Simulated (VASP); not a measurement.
Input of a VASP 6.6.1 run:

The input INCAR:

```
ALGO = Normal
EDIFF = 1E-7
EDIFFG = -0.002
ENCUT = 600
GGA = PE
GGA_COMPAT = F
IBRION = 2
ISIF = 3
ISMEAR = 0
IVDW = 12
LASPH = T
LCHARG = F
LREAL = F
LWAVE = F
NELM = 120
NELMIN = 4
NSW = 100
PREC = Accurate
SIGMA = 0.02
```

The input KPOINTS:

```
k-points
0
Gamma
  8 8 8
```

The input POSCAR:

```
BaTiO3
1.0
    3.9833338700      0.0000000000      0.0000000000
    0.0000000000      2.8625951100      2.8753395300
    0.0000000000     -2.8625951100      2.8753395300
Ba Ti O
1 1 3
Direct
    0.0000000000      0.0034138500      0.0034138500
    0.5000000000      0.5185038200      0.5185038200
    0.5000000000      0.9784256700      0.4913519000
    0.5000000000      0.4913519000      0.9784256700
    0.0000000000      0.4882047600      0.4882047600
```

Potentials or basis: VASP PAW PBE potentials, release 64 (Ba_sv, Ti_sv, O).

The run is started by

```console
$ cat potpaw_PBE.64/Ba_sv/POTCAR potpaw_PBE.64/Ti_sv/POTCAR potpaw_PBE.64/O/POTCAR > POTCAR
$ mpirun -np 1 vasp_std > vasp.out
```

Problem. What does it give for the dispersion energy per atom?

Solution. -0.259 eV.

Problem. What does it give for the space group after relaxing (to 0.1 Å)?

Solution. Amm2 (No. 38).

Problem. What does it give for the relaxed volume?

Solution. 13.10 Å³/atom.

Step by step:
| step | energy change (eV) | largest force (eV/Å) | pressure (GPa) | volume (Å³) |
| --- | --- | --- | --- | --- |
| 1 | 0.0000 | 0.0678 | -0.35 | 65.57 |
| 2 | -0.0003 | 0.0373 | 0.37 | 65.30 |
| 3 | -0.0004 | 0.0344 | 0.16 | 65.39 |
| 4 | -0.0006 | 0.0156 | 0.06 | 65.42 |
| 5 | -0.0006 | 0.0170 | 0.02 | 65.43 |
| 6 | -0.0006 | 0.0121 | 0.01 | 65.45 |
| 7 | -0.0006 | 0.0058 | -0.01 | 65.49 |
| 8 | -0.0007 | 0.0020 | 0.01 | 65.50 |
| 9 | -0.0007 | 0.0031 | 0.02 | 65.50 |
| 10 | -0.0007 | 0.0035 | -0.03 | 65.52 |
| 11 | -0.0007 | 0.0024 | -0.01 | 65.51 |
| 12 | -0.0007 | 0.0010 | -0.01 | 65.51 |

The PBE+D3(BJ) cell relaxation behind this (5 atoms in its input) needed 22 min of wall time on one MPI rank of virtual AMD Turin. The host was shared with other jobs, which can slow a run.
